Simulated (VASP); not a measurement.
Set up this calculation in VASP 6.6.1, as the native input.

* Task: electric field gradients
* Functional: PBE
* Potentials or basis: VASP PAW PBE potentials, release 64 (H)
* Cutoff: 520 eV
* k mesh: 16 × 16 × 16
* Occupations: fermi-dirac, width 0.08 eV
* Spin: no spin polarisation
* Dipole correction: no
* Further INCAR settings: ALGO = Normal; EDIFF = 1e-08; NBANDS = 6

The structure of H lies in POSCAR:

```
H
1.0
    1.4470888879      0.0000000000      0.0000000000
    0.0000000000      1.4470888879      0.0000000000
    0.0000000000      0.0000000000      1.4470888879
H
1
Direct
    0.0000000000      0.0000000000      0.0000000000
```

This cell differs from its parent crystal: volume scaled by 0.98.

These files were run (other wordings do the same):

INCAR

```
SYSTEM = H
PREC     = Accurate       ! precision mode
ENCUT    = 520            ! plane-wave cutoff, eV
EDIFF    = 1E-8           ! SCF threshold, eV
ISMEAR   = -1             ! smearing method
SIGMA    = 0.08           ! smearing width, eV
LREAL    = .False.        ! projectors in reciprocal space
LASPH    = .True.         ! aspherical terms in the spheres
NELM     = 60             ! most SCF steps
ALGO     = Normal         ! electronic algorithm
ISIF     = 2              ! what is computed and relaxed
LWAVE    = .False.        ! write WAVECAR
LCHARG   = .False.        ! write CHGCAR
GGA      = PE             ! functional
LEFG     = .True.       
NBANDS   = 6              ! bands
```

KPOINTS

```
regular mesh
0
Gamma
  16 16 16
  0 0 0
```

Potentials or basis: VASP PAW PBE potentials, release 64 (H).

Launch:

```sh
$ cat potpaw_PBE.64/H/POTCAR > POTCAR
$ mpirun -np 1 vasp_std > vasp.out
```

Results of the run:

| Item | Value |
| --- | --- |
| Pressure | 1.7 GPa |

Caveat: without QUAD_EFG the Cq values of the log hold for a quadrupole moment of 1 mb, not for the nuclei.

It took 1.5 s on 1 thread of Intel Xeon 6975P-C, with other jobs on the host, peak memory 0.1 GiB.
